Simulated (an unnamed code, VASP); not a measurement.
## One calculation of ZnS, two programs

The input INCAR:

```
ALGO     = Normal         # electronic algorithm
EDIFF    = 1E-6           # SCF threshold, eV
ENCUT    = 500            # plane-wave cutoff, eV
GGA_COMPAT= F            
ISIF     = 2              # what is computed and relaxed
ISMEAR   = -1             # smearing method
LASPH    = T              # aspherical terms in the spheres
LCHARG   = F              # write CHGCAR
LREAL    = F              # projectors in reciprocal space
LWAVE    = F              # write WAVECAR
NBANDS   = 16             # bands
NELM     = 120            # most SCF steps
PREC     = Accurate       # precision mode
SIGMA    = 0.08           # smearing width, eV
```

File KPOINTS:

```
k-points
0
Gamma
  16 16 16
```

POSCAR

```
ZnS
1.0
    0.0000000000      2.0345793067      2.0345793067
    2.0345793067      0.0000000000      2.0345793067
    2.0345793067      2.0345793067      0.0000000000
Zn S
1 1
Direct
    0.0000000000      0.0000000000      0.0000000000
    0.5000000000      0.5000000000      0.5000000000
```

Input for the unnamed code:

```yaml
crystal:
  lattice:
    - [0.0, 2.0345793067, 2.0345793067]
    - [2.0345793067, 0.0, 2.0345793067]
    - [2.0345793067, 2.0345793067, 0.0]
  atoms:
    - { symbol: Zn, position: [0.0, 0.0, 0.0] }
    - { symbol: S, position: [0.5, 0.5, 0.5] }
kpoints:
  mp_grid: { grid: [16, 16, 16] }
scf:
  occupations: { method: fermi_dirac, width: 0.08 }
hamiltonian:
  xc: lda
  pseudopotentials: { kind: all_electron, datasets: crystal }
output:
  forces: true
  stress: true
  eigenvalues: true
```

Change from the starting cell: volume scaled by 0.55, crystal datasets.

Alike in both runs: task single point; functional LDA; k mesh 16 × 16 × 16; occupations fermi-dirac, width 0.08 eV; no spin polarisation.

```csv
,VASP,unnamed code
version,VASP 6.6.1,unnamed code
potentials or method,"VASP PAW LDA potentials, release 64 (Zn, S), cutoff 500 eV","all-electron PAW with datasets made for the crystal, scalar-relativistic"
```

VASP gave:

```
pressure (GPa) : 246.1
```

Problem. Estimate the unnamed code's values.

Solution. Pressure (GPa): 242.6.

LDA's correlation is that of Perdew and Zunger in VASP and of Perdew and Wang (1992) in the unnamed code. Both programs put the cell under a high pressure, so it lies far from rest at this level. The unnamed code ran all-electron here, and VASP with PAW potentials.

Noted on VASP's run: the cell as given lies far from equilibrium.

Cost of the runs:

|  | unnamed code | VASP |
| --- | --- | --- |
| wall time | 22 s | not given |
| run on | 1 thread | 1 core |
| processor | Intel Xeon Platinum 8259CL (Skylake/Cascade Lake) | Intel Xeon 8259CL |
| launch command | `dft run input.yaml --threads 1 --pin off --max-ram 2048MiB --backend cpu --events-out ev --progress --plain --runs-dir out` | `mpirun -np 1 vasp_std > vasp.out` |

Each time is that of a single run on a host shared with other jobs, which can slow it. A run may also have computed things that aren't shown. The unnamed code was a development build.
